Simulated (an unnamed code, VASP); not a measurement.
One calculation of CuO, two programs

```
Cu O
1.0
     2.87950    0.00000    0.00000
     0.03907    2.87928    0.00000
     0.01750    0.01724    5.17634
Cu O
2 2
Direct
  0.00000 0.50000 0.00000
  0.50000 0.00000 0.50000
  0.99842 0.00167 0.74989
  0.00158 0.99833 0.25011
```

Alike in both runs: functional PBEsol; k mesh 8 × 8 × 6; occupations fermi-dirac, width 0.05 eV; no spin polarisation.

```csv
,VASP,unnamed code
version,VASP 6.6.1,unnamed code
potentials or method,"VASP PAW PBE potentials, release 64 (Cu_sv_GW, O_h)",unnamed-code PAW
plane-wave cutoff (eV),1340,420
valence electrons in the cell,50,50
task,single point,density of states
```

```csv
,VASP,unnamed code,unnamed code less VASP
gap on the k mesh at the Fermi level (eV),none,none,-
pressure (GPa),-1.8,-2.1,-0.30
"traceless stress, the component that is largest in VASP (GPa)",-2.36,-2.40,-0.037
rms of the force components (eV/Å),0.006,0.005,-0.0008
```

VASP's potentials were made for PBE, not for PBEsol. Atom by atom the forces differ by 0.001 eV/Å (rms over components). A gap of «none» marks a metal or a gap that the smearing closes.

How long it took:

|  | VASP | unnamed code |
| --- | --- | --- |
| wall time | not given | 18 s |
| run on | 1 core | 2 threads |
| processor | AMD EPYC 9R45 (Zen 5) | Arm Neoverse V2 |
| launch command | `mpirun -np 1 vasp_std > vasp.out` | `dft run input.yaml --threads 2 --pin off --max-ram 5632MiB --backend cpu --events-out ev --progress --plain --runs-dir out` |

Each run was timed once on a host shared with other jobs, which can slow it. A time includes anything else that the run computed. The unnamed code was a development build. These times show the scale of the cost.
